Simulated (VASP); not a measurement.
LiH13O7: single point with PBE

LiH13O7:

```
O H Li
1.0
     6.62822    0.00000    0.00000
     0.00000    6.62822    0.00000
     0.00000    0.00000    6.62822
O H Li
7 13 1
Cartesian
  3.0701 1.3557 2.3843
  3.9404 4.9205 3.5144
  5.3062 -0.3261 1.7556
  6.8457 -0.4719 6.1178
  5.2774 4.0060 6.8376
  3.2769 0.9597 5.4483
  1.5820 3.3672 4.2635
  3.0403 0.8488 3.2298
  2.8141 2.2227 2.8364
  3.2759 4.8598 4.2995
  3.8068 4.0907 3.0644
  5.0177 -0.6602 2.6527
  4.6832 0.4058 1.8374
  6.3409 -0.2701 7.0349
  6.7669 0.2490 5.4785
  5.0867 4.8082 7.5043
  4.4897 3.5012 7.1928
  3.6777 0.6876 6.2585
  2.6584 1.6686 5.7571
  1.1862 3.0138 3.4663
  0.2950 4.4690 -1.2191
```

```yaml
Program: VASP 6.6.1
Task: single point
Functional: PBE
Potentials_or_basis: VASP PAW PBE potentials, release 64 (O, H, Li_sv)
Cutoff: 650 eV
k_mesh: 1 × 1 × 1
Occupations: fermi-dirac, width 0.05 eV
Spin: no spin polarisation
```

```json
{"Pressure": "-1.5 GPa", "Largest force": "3.374 eV/Å"}
```

Forces on the atoms (eV/Å):
```
O   -0.212  0.932  1.243
O   -0.714  0.979  2.153
O    0.118 -0.214  0.709
O   -0.828  0.224  2.037
O   -1.966  1.116  2.503
O   -0.934  0.979 -0.710
O    0.175  0.567  1.108
H    0.098 -0.387 -0.363
H    0.081 -0.477 -0.601
H    1.055 -0.132 -1.736
H   -0.315 -0.838 -0.245
H    0.506 -1.131 -0.028
H   -0.769  1.429 -0.818
H    1.172 -0.164 -2.252
H   -0.090  0.501  0.296
H    1.101 -0.946 -1.716
H    1.012 -0.316 -1.091
H    0.702 -0.743  1.182
H    0.173 -0.262 -0.790
H   -0.580 -0.159 -0.516
Li   0.217 -0.958 -0.365
```

Stress tensor (GPa, compression positive):
```
-1.86  0.79  3.44
 0.79  0.60 -1.86
 3.44 -1.86 -3.33
```

Levels at points of the mesh, in eV from the Fermi level:
```tsv
k point	band 27	band 28	band 29	band 30	band 31	band 32
(0.00, 0.00, 0.00)	-3.22	-1.55	-1.19	1.26	3.90	4.53
```

It took 54 s on 1 thread of Intel(R) Xeon(R) Processor (Emerald Rapids), with other jobs on the host, peak memory 0.4 GiB.

Caveat: the k points lie up to 0.95 Å⁻¹ apart, too coarse for converged energies, forces and pressures.
